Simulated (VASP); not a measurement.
# Hf2TaN3 (P4mm) in VASP: further runs

Hf2TaN3 is run at these levels: PBE; tasks: single point.

Program: VASP 6.6.1. These are calculated values, not measurements. Logs are shortened: lines on timing, memory, paths and dates and some standing lists are left out, and cuts for length are marked.

### Step 1. The cell of the first run

Symmetry: P4mm, No. 99, tetragonal system. The conventional cell has a = 3.105 Å, b = 3.105 Å, c = 7.924 Å, α = 90.00°, β = 90.00°, γ = 90.00°. Hf (site symmetry 4mm) has 6 N at 2.20 to 2.31 Å within 2.9 Å. Hf (site symmetry 4mm) has 5 N at 2.20 to 2.30 Å within 2.9 Å. Ta (site symmetry 4mm) has 5 N at 2.20 to 2.40 Å within 2.9 Å. Within 2.9 Å of N (site symmetry 4mm) lie 5 Hf at 2.20 to 2.31 Å. Within 2.9 Å of N (site symmetry 4mm) lie 4 Ta at 2.20 Å and 1 Hf at 2.31 Å. N (site symmetry 4mm) has 5 Hf at 2.20 to 2.30 Å and 1 Ta at 2.40 Å within 2.9 Å.

The cell was generated, and may not be a known phase.

### Step 2. Single point, PBE, collinear spin

Input file INCAR:

```
PREC = Accurate
ENCUT = 600
EDIFF = 1E-6
ISMEAR = 0
SIGMA = 0.1
LREAL = False
LASPH = True
NELM = 200
ALGO = Normal
ISIF = 2
LWAVE = False
LCHARG = True
ISPIN = 2
MAGMOM = 0 0 1 0 0 0
LORBIT = 11
LMAXMIX = 4
GGA = PE
LELF = True
LVHAR = True
NBANDS = 36
GGA_COMPAT = False
```

Input file KPOINTS:

```
Automatic mesh
0
Gamma
  6 6 2
```

Input file POSCAR:

```
Hf2TaN3
1.0
    3.1053833250      0.0000000000      0.0000000000
    0.0000000000      3.1053833250      0.0000000000
    0.0000000000      0.0000000000      7.9243726724
Hf Ta N
2 1 3
Direct
    0.0000000000      0.0000000000      0.9246435579
    0.5000000000      0.5000000000      0.6143102970
    0.5000000000      0.5000000000      0.2076151837
    0.0000000000      0.0000000000      0.6325907145
    0.0000000000      0.0000000000      0.2158271166
    0.5000000000      0.5000000000      0.9050131403
```

Potentials or basis: VASP PAW PBE potentials, release 64 (Hf_pv, Ta_pv, N).

Command:

```bash
$ cat potpaw_PBE.64/Hf_pv/POTCAR potpaw_PBE.64/Ta_pv/POTCAR potpaw_PBE.64/N/POTCAR > POTCAR
$ mpirun -np 1 vasp_std > vasp.out
```

OUTCAR:

```text
PREC = Accurate
   ENCUT = 600
   EDIFF = 1E-6
   ISMEAR = 0
   LREAL = False
   LASPH = True
   NELM = 200
   ISIF = 2
   ISPIN = 2
   LORBIT = 11
   GGA = PE

 ion  position               nearest neighbor table
   1  0.000  0.000  0.925-   6 2.20   6 2.20   6 2.20   6 2.20   5 2.31   4 2.31   3 3.14   3 3.14
                             3 3.14   3 3.14   2 3.30   2 3.30   2 3.30   2 3.30
   2  0.500  0.500  0.614-   4 2.20   4 2.20   4 2.20   4 2.20   6 2.30   3 3.22   1 3.30   1 3.30
                             1 3.30   1 3.30
   3  0.500  0.500  0.208-   5 2.20   5 2.20   5 2.20   5 2.20   6 2.40   1 3.14   1 3.14   1 3.14
                             1 3.14   2 3.22
   4  0.000  0.000  0.633-   2 2.20   2 2.20   2 2.20   2 2.20   1 2.31
   5  0.000  0.000  0.216-   3 2.20   3 2.20   3 2.20   3 2.20   1 2.31
   6  0.500  0.500  0.905-   1 2.20   1 2.20   1 2.20   1 2.20   2 2.30   3 2.40

  LATTYP: Found a simple tetragonal cell.
 ALAT       =     3.1053833250
 C/A-ratio  =     2.5518178734

  Lattice vectors:

 A1 = (   3.1053833250,   0.0000000000,   0.0000000000)
 A2 = (   0.0000000000,   3.1053833250,   0.0000000000)
 A3 = (   0.0000000000,   0.0000000000,   7.9243726724)

Analysis of symmetry for initial positions (statically):
=====================================================================
 Subroutine PRICEL returns:
 Original cell was already a primitive cell.

 Routine SETGRP: Setting up the symmetry group for a
 simple tetragonal supercell.

 Subroutine GETGRP returns: Found  8 space group operations
 (whereof  8 operations were pure point group operations)
 out of a pool of 16 trial point group operations.

The static configuration has the point symmetry C_4v.

Analysis of symmetry for dynamics (positions and initial velocities):
=====================================================================
 Subroutine PRICEL returns:
 Original cell was already a primitive cell.

 Routine SETGRP: Setting up the symmetry group for a
 simple tetragonal supercell.

 Subroutine GETGRP returns: Found  8 space group operations
 (whereof  8 operations were pure point group operations)
 out of a pool of 16 trial point group operations.

The dynamic configuration has the point symmetry C_4v.

Analysis of structural, dynamic, and magnetic symmetry:
=====================================================================
 Subroutine PRICEL returns:
 Original cell was already a primitive cell.

 Routine SETGRP: Setting up the symmetry group for a
 simple tetragonal supercell.

 Subroutine GETGRP returns: Found  8 space group operations
 (whereof  8 operations were pure point group operations)
[... 145 lines left out ...]

 number of electron      46.0000000 magnetization       0.0002351

 Free energy of the ion-electron system (eV)
  ---------------------------------------------------
  ext. energy  EPLUGINS =         0.00000000
  ---------------------------------------------------
  free energy    TOTEN  =       -64.28004942 eV

  energy without entropy =      -64.26875565  energy(sigma->0) =      -64.27440253

 E-fermi :   6.9475     XC(G=0): -12.1630

 val. band max:        6.8788041165   @ k =   0.1667   0.0000   0.0000
 cond. band min:       6.9807211259   @ k =   0.3333   0.3333   0.0000
 fundamental gap:      0.1019170094
 Fermi energy:         6.9474680273

 spin component 1

 k-point     1 :       0.0000    0.0000    0.0000
  band No.  band energies     occupation
      1     -28.6355      1.00000
      2     -28.5695      1.00000
      3     -28.5695      1.00000
      4     -24.6241      1.00000
      5     -24.2352      1.00000
      6     -24.1577      1.00000
[... 749 lines left out ...]
     34      13.2466      0.00000
     35      13.3843      0.00000
 Fermi energy:         6.9474680273

 spin component 2

 k-point     1 :       0.0000    0.0000    0.0000
  band No.  band energies     occupation
      1     -28.6355      1.00000
      2     -28.5695      1.00000
      3     -28.5695      1.00000
      4     -24.6241      1.00000
      5     -24.2352      1.00000
      6     -24.1577      1.00000
[... 749 lines left out ...]
     34      13.2466      0.00000
     35      13.3843      0.00000
 [bands above 35 left out]

------------------------ aborting loop because EDIFF is reached ----------------------------------------

  FORCE on cell =-STRESS in cart. coord.  units (eV):
  Direction    XX          YY          ZZ          XY          YZ          ZX
  --------------------------------------------------------------------------------------
  -------------------------------------------------------------------------------------
  Total       -0.8098251     -0.8098251     -0.6300982      0.0000000      0.0000000      0.0000000
  in kB      -16.9787813    -16.9787813    -13.2106297      0.0000000      0.0000000      0.0000000
  external PRESSURE =     -15.7227308 kB  Pullay stress =       0.0000000 kB

 VOLUME and BASIS-vectors are now :
 -----------------------------------------------------------------------------
  energy-cutoff  :      600.00
  volume of cell :       76.42
      direct lattice vectors                 reciprocal lattice vectors
     3.105383325  0.000000000  0.000000000     0.322021437  0.000000000  0.000000000
     0.000000000  3.105383325  0.000000000     0.000000000  0.322021437  0.000000000
     0.000000000  0.000000000  7.924372672     0.000000000  0.000000000  0.126192954

 POSITION                                       TOTAL-FORCE (eV/Angst)
 -----------------------------------------------------------------------------------
      0.00000      0.00000      7.32722        -0.000000     -0.000000     -0.039445
      1.55269      1.55269      4.86802        -0.000000     -0.000000      0.062731
      1.55269      1.55269      1.64522        -0.000000     -0.000000      0.021165
      0.00000      0.00000      5.01288        -0.000000     -0.000000      0.046996
      0.00000      0.00000      1.71029         0.000000     -0.000000     -0.054789
      1.55269      1.55269      7.17166        -0.000000      0.000000     -0.036658
 -----------------------------------------------------------------------------------
    total drift:                                0.000000      0.000000      0.000294

  FREE ENERGIE OF THE ION-ELECTRON SYSTEM (eV)
  ---------------------------------------------------
  free  energy   TOTEN  =       -64.2800494192 eV

  energy  without entropy=      -64.2687556455  energy(sigma->0) =      -64.27440253

 total charge

# of ion       s       p       d       tot
------------------------------------------
    1        0.304   6.628   1.807   8.740
    2        0.330   6.572   1.618   8.520
    3        0.291   6.190   2.292   8.773
    4        1.248   2.485   0.000   3.733
    5        1.243   2.436   0.000   3.679
    6        1.247   2.490   0.000   3.737
--------------------------------------------------
tot          4.663  26.801   5.717  37.181

 magnetization (x)

# of ion       s       p       d       tot
------------------------------------------
    1        0.000   0.000   0.000   0.000
    2       -0.000  -0.000  -0.000  -0.000
    3       -0.000  -0.000   0.000   0.000
    4        0.000   0.000   0.000   0.000
    5        0.000  -0.000   0.000  -0.000
    6        0.000   0.000   0.000   0.000
--------------------------------------------------
tot         -0.000   0.000  -0.000   0.000
```

OSZICAR:

```text
N       E                     dE             d eps       ncg     rms          rms(c)
DAV:   1     0.307882769103E+03    0.30788E+03   -0.25846E+04  2880   0.140E+03
DAV:   2    -0.528927997856E+02   -0.36078E+03   -0.34060E+03  3364   0.389E+02
DAV:   3    -0.738479828550E+02   -0.20955E+02   -0.20547E+02  3648   0.839E+01
DAV:   4    -0.741685731877E+02   -0.32059E+00   -0.31887E+00  3584   0.106E+01
DAV:   5    -0.741740765233E+02   -0.55033E-02   -0.54982E-02  3648   0.120E+00    0.769E+01
DAV:   6    -0.648254694475E+02    0.93486E+01   -0.44210E+01  3544   0.323E+01    0.574E+01
DAV:   7    -0.647792840026E+02    0.46185E-01   -0.72559E+00  3608   0.141E+01    0.328E+01
DAV:   8    -0.644804936348E+02    0.29879E+00   -0.23893E+00  3564   0.914E+00    0.820E+00
DAV:   9    -0.642844583360E+02    0.19604E+00   -0.37419E-01  3628   0.395E+00    0.198E+00
DAV:  10    -0.642809411398E+02    0.35172E-02   -0.48562E-02  3524   0.127E+00    0.190E+00
DAV:  11    -0.642802511420E+02    0.69000E-03   -0.74497E-03  3444   0.469E-01    0.510E-01
DAV:  12    -0.642800941985E+02    0.15694E-03   -0.68688E-04  3572   0.148E-01    0.199E-01
DAV:  13    -0.642800540772E+02    0.40121E-04   -0.13544E-04  3420   0.659E-02    0.111E-01
DAV:  14    -0.642800490312E+02    0.50459E-05   -0.23260E-05  3516   0.285E-02    0.586E-02
DAV:  15    -0.642800494192E+02   -0.38794E-06   -0.63980E-06  3324   0.156E-02
   1 F= -.64280049E+02 E0= -.64274403E+02  d E =-.112938E-01  mag=     0.0001
```

stdout:

```text
POSCAR found type information on POSCAR HfTaN
 POSCAR found :  3 types and       6 ions
 scaLAPACK will be used
 LDA part: xc-table for (Slater+PW92), standard interpolation
 POSCAR, INCAR and KPOINTS ok, starting setup
 FFT: planning ... GRIDC
 FFT: planning ... GRID_SOFT
 FFT: planning ... GRID
 WAVECAR not read
 entering main loop
```

Wall time 4.2 min (1 thread of Oxide Virtual Turin-like, shared host); peak memory 0.28 GiB.

What came out:

| Property | Result |
| --- | --- |
| Free energy | -64.2800 eV |
| Pressure | -1.6 GPa |
| Largest force | 0.063 eV/Å |
| Band gap on the k mesh | zero (filled and empty bands overlap) |
| Net moment | 0.00 μB per cell |
| Valence electrons inside the program's atomic spheres | Hf 8.74, 8.52; Ta 8.77; N 3.73, 3.68, 3.74 |

Forces in eV/Å, atoms in the order of the input:
```
Hf   0.000  0.000 -0.039
Hf   0.000  0.000  0.063
Ta   0.000  0.000  0.021
N    0.000  0.000  0.047
N    0.000  0.000 -0.055
N    0.000  0.000 -0.037
```

Caveat: the k points lie up to 0.40 Å⁻¹ apart, too coarse for converged energies and pressures of a metal; spin-orbit coupling is left out, which moves the levels of the heavy elements.

(Part 1 of 2 ends here.)

The gap in the log of VASP goes by the Fermi energy; the results here count the filled bands.